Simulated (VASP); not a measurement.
Input of a VASP 6.6.1 run:

INCAR

```
SYSTEM = Ta2O5
PREC = Accurate
ENCUT = 700
EDIFF = 1E-6
ISMEAR = 0
SIGMA = 0.01
LREAL = .FALSE.
LASPH = .TRUE.
NELM = 120
ALGO = Normal
ISIF = 2
LWAVE = .FALSE.
LCHARG = .FALSE.
GGA = CA
NBANDS = 37
GGA_COMPAT = .FALSE.
```

KPOINTS

```
Automatic mesh
0
G
  10 10 6
  0 0 0
```

The input POSCAR:

```
Ta2O5
1.0
    3.6490804484      0.0000000000      0.0000000000
    0.0000000000      3.8371011683      0.0000000000
    0.0000000000      0.0000000000      6.3654440789
Ta O
2 5
Direct
    0.5000000000      0.0000000000      0.5000000000
    0.0000000000      0.0000000000      0.0000000000
    0.5000000000      0.5000000000      0.5000000000
    0.0000000000      0.0000000000      0.6790371290
    0.0000000000      0.5000000000      0.0000000000
    0.5000000000      0.0000000000      0.0000000000
    0.0000000000      0.0000000000      0.3209628710
```

Potentials or basis: VASP PAW LDA potentials, release 64 (Ta_sv_GW, O).

Command:

```bash
$ cat potpaw_LDA.64/Ta_sv_GW/POTCAR potpaw_LDA.64/O/POTCAR > POTCAR
$ mpirun -np 1 vasp_std > vasp.out
```

Q: Predict the largest force.

A: 0.025 eV/Å.

Q: Estimate the pressure.

A: 0.9 GPa.

Stress tensor (GPa, compression positive):
```
1.28 0.00 0.00
0.00 1.14 0.00
0.00 0.00 0.22
```

Cost: the LDA single point behind this (7 atoms in its input) took 9.1 min on one MPI rank of Intel Xeon 6975P-C (Granite Rapids). The host was shared, so the time is rough.
